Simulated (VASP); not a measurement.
# AlN (F-43m) in VASP: single point with r2SCAN

Aim: the single point of AlN with r2SCAN.

Program: VASP 6.6.1. These are calculated values, not measurements. Logs are shortened: lines on timing, memory, paths and dates and some standing lists are left out, and cuts for length are marked.

### Step 1. The cell of the first run

The structure is cubic, space group F-43m (No. 216). Conventional cell: a = 4.377 Å, b = 4.377 Å, c = 4.377 Å, α = 90.00°, β = 90.00°, γ = 90.00°. Within 2.5 Å of Al (site symmetry -43m) lie 4 N at 1.90 Å. Within 2.5 Å of N (site symmetry -43m) lie 4 Al at 1.90 Å.

### Step 2. Single point, r2SCAN

POSCAR

```
AlN
1.0
    0.0000000000      2.1886758690      2.1886758690
    2.1886758690      0.0000000000      2.1886758690
    2.1886758690      2.1886758690      0.0000000000
Al N
1 1
Direct
    0.0000000000      0.0000000000      0.0000000000
    0.2500000000      0.2500000000      0.2500000000
```

INCAR.step1

```
  PREC = Accurate
  ENCUT = 660
  ISMEAR = 0
  SIGMA = 0.02
  LREAL = False
  LASPH = True
  NELM = 120
  NBANDS = 11
  GGA = PE
  ALGO = Normal
  EDIFF = 1E-5
  LWAVE = True
  LCHARG = False
  GGA_COMPAT = False
```

INCAR.step2

```
  PREC = Accurate
  ENCUT = 660
  EDIFF = 1E-6
  ISMEAR = 0
  SIGMA = 0.02
  LREAL = False
  LASPH = True
  NELM = 120
  ALGO = Normal
  ISIF = 2
  LWAVE = False
  LCHARG = False
  METAGGA = R2SCAN
  LMIXTAU = True
  NBANDS = 11
  ISTART = 1
  GGA_COMPAT = False
```

KPOINTS

```
regular mesh
0
Gamma
  10 10 10
```

Potentials or basis: VASP PAW PBE potentials, release 64 (Al, N).

Launch:

```sh
$ cat potpaw_PBE.64/Al/POTCAR potpaw_PBE.64/N/POTCAR > POTCAR
$ cp INCAR.step1 INCAR
$ mpirun -np 1 vasp_std > vasp.out
$ cp INCAR.step2 INCAR
$ mpirun -np 1 vasp_std > vasp.out
```

OUTCAR:

```text
PREC = Accurate
   ENCUT = 660
   EDIFF = 1E-6
   ISMEAR = 0
   LREAL = False
   LASPH = True
   NELM = 120
   ISIF = 2
   METAGGA = R2SCAN
   ISTART = 1

 ion  position               nearest neighbor table
   1  0.000  0.000  0.000-   2 1.90   2 1.90   2 1.90   2 1.90
   2  0.250  0.250  0.250-   1 1.90   1 1.90   1 1.90   1 1.90

  LATTYP: Found a face centered cubic cell.
 ALAT       =     4.3773517380

  Lattice vectors:

 A1 = (   0.0000000000,   2.1886758690,   2.1886758690)
 A2 = (   2.1886758690,   0.0000000000,   2.1886758690)
 A3 = (   2.1886758690,   2.1886758690,   0.0000000000)

Analysis of symmetry for initial positions (statically):
=====================================================================
 Subroutine PRICEL returns:
 Original cell was already a primitive cell.

 Routine SETGRP: Setting up the symmetry group for a
 face centered cubic supercell.

 Subroutine GETGRP returns: Found 24 space group operations
 (whereof 24 operations were pure point group operations)
 out of a pool of 48 trial point group operations.

The static configuration has the point symmetry T_d .

Analysis of symmetry for dynamics (positions and initial velocities):
=====================================================================
 Subroutine PRICEL returns:
 Original cell was already a primitive cell.

 Routine SETGRP: Setting up the symmetry group for a
 face centered cubic supercell.

 Subroutine GETGRP returns: Found 24 space group operations
 (whereof 24 operations were pure point group operations)
 out of a pool of 48 trial point group operations.

The dynamic configuration has the point symmetry T_d .

 Subroutine INISYM returns: Found 24 space group operations
 (whereof 24 operations are pure point group operations),
 and found     1 'primitive' translations

----------------------------------------------------------------------------------------

                                     Primitive cell

  volume of cell :      20.9688

  direct lattice vectors                    reciprocal lattice vectors
     0.000000000  2.188675869  2.188675869    -0.228448628  0.228448628  0.228448628
     2.188675869  0.000000000  2.188675869     0.228448628 -0.228448628  0.228448628
     2.188675869  2.188675869  0.000000000     0.228448628  0.228448628 -0.228448628

  length of vectors
     3.095255098  3.095255098  3.095255098     0.395684631  0.395684631  0.395684631

  position of ions in fractional coordinates (direct lattice)
     0.000000000  0.000000000  0.000000000
     0.250000000  0.250000000  0.250000000

  ion indices of the primitive-cell ions
   primitive index   ion index
                 1           1
                 2           2

----------------------------------------------------------------------------------------

 KPOINTS: regular mesh

Automatic generation of k-mesh.
 Grid dimensions read from file:
 generate k-points for:   10   10   10

 Generating k-lattice:

  Cartesian coordinates                     Fractional coordinates (reciprocal lattice)
    -0.022844863  0.022844863  0.022844863     0.100000000  0.000000000  0.000000000
     0.022844863 -0.022844863  0.022844863     0.000000000  0.100000000  0.000000000
     0.022844863  0.022844863 -0.022844863     0.000000000  0.000000000  0.100000000

  Length of vectors
     0.039568463  0.039568463  0.039568463

  Shift w.r.t. Gamma in fractional coordinates (k-lattice)
     0.000000000  0.000000000  0.000000000

 Subroutine IBZKPT returns following result:
 ===========================================

 Found     47 irreducible k-points:

 Following reciprocal coordinates:
            Coordinates               Weight
  0.000000  0.000000  0.000000      1.000000
  0.100000  0.000000  0.000000      8.000000
  0.200000  0.000000  0.000000      8.000000
  0.300000  0.000000  0.000000      8.000000
  0.400000  0.000000  0.000000      8.000000
  0.500000  0.000000  0.000000      4.000000
[... 16 lines left out ...]
  0.300000  0.300000  0.000000      6.000000
  0.400000  0.300000  0.000000     24.000000
 [... further k-points ...]
   k-points           NKPTS =     47   k-points in BZ     NKDIM =     47   number of bands    NBANDS=     11
   number of dos      NEDOS =    301   number of ions     NIONS =      2
   total plane-waves  NPLWV =  21952
   dimension x,y,z NGX =    28 NGY =   28 NGZ =   28
   dimension x,y,z NGXF=    56 NGYF=   56 NGZF=   56
   ions per type =               1   1
   NGX,Y,Z   is equivalent  to a cutoff of  15.04, 15.04, 15.04 a.u.
   NGXF,Y,Z  is equivalent  to a cutoff of  30.08, 30.08, 30.08 a.u.
 SYSTEM =  unknown system
   PREC   = accura    normal or accurate (medium, high low for compatibility)
   ISTART =      1    job   : 0-new  1-cont  2-samecut
   ICHARG =      0    charge: 1-file 2-atom 10-const
   ISPIN  =      1    spin polarized calculation?
   LNONCOLLINEAR =      F non collinear calculations
   LSORBIT =      F    spin-orbit coupling
   LASPH  =      T    aspherical Exc in radial PAW
   ENCUT  =  660.0 eV  48.51 Ry    6.96 a.u.   6.48  6.48  6.48*2*pi/ulx,y,z
   NELM   =    120;   NELMIN=  2; NELMDL=  0     # of ELM steps
   EDIFF  = 0.1E-05   stopping-criterion for ELM
   LREAL  =      F    real-space projection
   EDIFFG = 0.1E-04   stopping-criterion for IOM
   NSW    =      0    number of steps for IOM
   IBRION =     -1    ionic relax: 0-MD 1-quasi-New 2-CG
   NFREE  =      0    steps in history (QN), initial steepest desc. (CG)
   ISIF   =      2    stress and relaxation
   ISYM   =      2    0-nonsym 1-usesym 2-fastsym
   POTIM  = 0.5000    time-step for ionic-motion
   TEBEG  =    0.0;   TEEND  =   0.0 temperature during run
   PSTRESS=    0.0 pullay stress
   NELECT =       8.0000    total number of electrons
   NUPDOWN=      -1.0000    fix difference up-down
   EMIN   =  10.00;   EMAX   =-10.00  energy-range for DOS
   EFERMI =   0.00;   METHOD = LEGACY
   ISMEAR =     0;   SIGMA  =   0.02  broadening in eV -4-tet -1-fermi 0-gaus
   EFERMI_NEDOS =   21; number of points for ismear=-14 and -15
   IALGO  =     38    algorithm
   IMIX   =      4    mixing-type and parameters
     AMIX     =   0.40;   BMIX     =  1.00
     AMIX_MAG =   1.60;   BMIX_MAG =  1.00
  volume/ion in A,a.u.               =      10.48        70.75
  Fermi-wavevector in a.u.,A,eV,Ry     =   1.187354  2.243773 19.181608  1.409808
  Thomas-Fermi vector in A             =   2.323507
   LORBIT       =      0    0 simple, 1 ext, 2 COOP (PROOUT), +10 PAW based schemes
   METAGGA = R2SCAN    functional components
   LHFCALC =     F    Hartree Fock is set to
   AEXX    =    0.0000 exact exchange contribution
   IVDW    =     0    specifies the selected vdW correction
   LEPSILON=     F    determine dielectric tensor
   LRPA    =     F    only Hartree local field effects (RPA)
 non-spin polarized calculation
 Gauss-broadening in eV      SIGMA  =   0.02
  energy-cutoff  :      660.00
  volume of cell :       20.97
 maximum number of plane-waves:       869
 NGX is ok and might be reduce to    28

 number of electron       7.9999999 magnetization

 Free energy of the ion-electron system (eV)
  ---------------------------------------------------
  ext. energy  EPLUGINS =         0.00000000
  ---------------------------------------------------
  free energy    TOTEN  =       -19.17829171 eV

  energy without entropy =      -19.17829171  energy(sigma->0) =      -19.17829171

 E-fermi :   5.8170     XC(G=0): -11.3894

 val. band max:        5.6333507561   @ k =   0.0000   0.0000   0.0000
 cond. band min:       9.5628001570   @ k =   0.5000   0.5000   0.0000
 fundamental gap:      3.9294494009
 Fermi energy:         5.8169537127

 k-point     1 :       0.0000    0.0000    0.0000
  band No.  band energies     occupation
      1     -10.0717      2.00000
      2       5.6333      2.00000
      3       5.6333      2.00000
      4       5.6334      2.00000
      5      10.4656      0.00000
      6      19.0888      0.00000
      7      19.0888      0.00000
      8      19.0888      0.00000
      9      24.1140      0.00000
     10      24.1140      0.00000
     11      25.8112      0.00000

 k-point     2 :       0.1000    0.0000    0.0000
  band No.  band energies     occupation
      1      -9.9261      2.00000
      2       4.8334      2.00000
      3       5.5816      2.00000
      4       5.5816      2.00000
      5      11.1259      0.00000
      6      18.7100      0.00000
      7      19.2286      0.00000
      8      19.2286      0.00000
      9      22.8914      0.00000
     10      22.8914      0.00000
     11      25.0114      0.00000

 k-point     3 :       0.2000    0.0000    0.0000
  band No.  band energies     occupation
      1      -9.5136      2.00000
      2       3.2152      2.00000
      3       5.4519      2.00000
      4       5.4519      2.00000
      5      12.2923      0.00000
      6      17.9210      0.00000
      7      19.1259      0.00000
      8      19.1259      0.00000
      9      22.3951      0.00000
     10      22.3951      0.00000
     11      24.1345      0.00000

 k-point     4 :       0.3000    0.0000    0.0000
  band No.  band energies     occupation
      1      -8.9204      2.00000
      2       1.5512      2.00000
      3       5.3026      2.00000
      4       5.3026      2.00000
      5      13.1876      0.00000
      6      17.1636      0.00000
      7      18.3992      0.00000
      8      18.3992      0.00000
      9      23.5596      0.00000
     10      23.5596      0.00000
     11      23.9824      0.00000

 k-point     5 :       0.4000    0.0000    0.0000
  band No.  band energies     occupation
      1      -8.3373      2.00000
      2       0.2668      2.00000
      3       5.1898      2.00000
      4       5.1898      2.00000
      5      13.6489      0.00000
      6      16.6181      0.00000
      7      17.7657      0.00000
      8      17.7657      0.00000
      9      24.4875      0.00000
     10      25.5250      0.00000
     11      25.5250      0.00000
[... 211 lines left out ...]
 k-point    21 :      -0.3000    0.2000    0.0000
  band No.  band energies     occupation
      1      -8.1835      2.00000
      2       1.0164      2.00000
      3       3.4336      2.00000
      4       5.1109      2.00000
      5      14.2902      0.00000
      6      15.4855      0.00000
      7      18.3725      0.00000
      8      18.7351      0.00000
      9      23.0131      0.00000
     10      25.5417      0.00000
     11      28.0845      0.00000

 k-point    22 :      -0.2000    0.2000    0.0000
  band No.  band energies     occupation
      1      -8.7249      2.00000
      2       1.8577      2.00000
      3       3.9385      2.00000
      4       5.3786      2.00000
      5      13.9453      0.00000
      6      16.3973      0.00000
      7      17.9597      0.00000
      8      18.9267      0.00000
      9      21.5293      0.00000
     10      25.2315      0.00000
     11      28.0644      0.00000

 k-point    23 :       0.3000    0.3000    0.0000
  band No.  band energies     occupation
      1      -8.5489      2.00000
      2       2.0933      2.00000
      3       4.3782      2.00000
      4       4.3782      2.00000
      5      11.6181      0.00000
      6      16.1797      0.00000
      7      18.4222      0.00000
      8      21.1731      0.00000
      9      21.1731      0.00000
     10      26.9447      0.00000
     11      30.6079      0.00000

 k-point    24 :       0.4000    0.3000    0.0000
  band No.  band energies     occupation
      1      -8.1011      2.00000
      2       1.4552      2.00000
      3       3.9210      2.00000
      4       4.2119      2.00000
      5      11.1904      0.00000
      6      16.0089      0.00000
      7      18.8511      0.00000
      8      21.2448      0.00000
      9      21.8106      0.00000
     10      28.0048      0.00000
     11      30.3865      0.00000

 [... further k-points ...]
[... 5 lines left out ...]
  --------------------------------------------------------------------------------------
  -------------------------------------------------------------------------------------
  Total       -0.1890933     -0.1890933     -0.1890933      0.0000000     -0.0000000      0.0000000
  in kB      -14.4481558    -14.4481558    -14.4481558      0.0000000     -0.0000000      0.0000000
  external PRESSURE =     -14.4481558 kB  Pullay stress =       0.0000000 kB

 VOLUME and BASIS-vectors are now :
 -----------------------------------------------------------------------------
  energy-cutoff  :      660.00
  volume of cell :       20.97
      direct lattice vectors                 reciprocal lattice vectors
     0.000000000  2.188675869  2.188675869    -0.228448628  0.228448628  0.228448628
     2.188675869  0.000000000  2.188675869     0.228448628 -0.228448628  0.228448628
     2.188675869  2.188675869  0.000000000     0.228448628  0.228448628 -0.228448628

 POSITION                                       TOTAL-FORCE (eV/Angst)
 -----------------------------------------------------------------------------------
      0.00000      0.00000      0.00000         0.000000      0.000000     -0.000000
      1.09434      1.09434      1.09434        -0.000000     -0.000000      0.000000
 -----------------------------------------------------------------------------------
    total drift:                                0.000000      0.000000      0.000000

  FREE ENERGIE OF THE ION-ELECTRON SYSTEM (eV)
  ---------------------------------------------------
  free  energy   TOTEN  =       -19.1782917082 eV

  energy  without entropy=      -19.1782917082  energy(sigma->0) =      -19.17829171
```

Wall time 42 s (1 thread of Intel Xeon 8481C, shared host); peak memory 0.16 GiB.

What came out:

| Quantity | Value |
| --- | --- |
| Free energy | -19.1783 eV |
| Pressure | -1.4 GPa |
| Band gap on the k mesh | 3.93 eV (least direct gap 4.83 eV) |

Levels at points of the mesh, in eV from the valence-band top:
```
           k point  band 1  band 2  band 3  band 4  band 5  band 6  band 7  band 8
(0.00, 0.00, 0.00)  -15.71    0.00    0.00    0.00    4.83   13.46   13.46   13.46
(0.50, 0.00, 0.00)  -13.71   -5.87   -0.49   -0.49    8.15   10.78   11.90   11.90
(0.50, 0.50, 0.00)  -13.09   -4.93   -1.80   -1.80    3.93    9.44   15.11   16.87
```

Caveat: the PAW data sets were made with another functional, which shifts forces and pressure a little. A k mesh can miss the band edges.
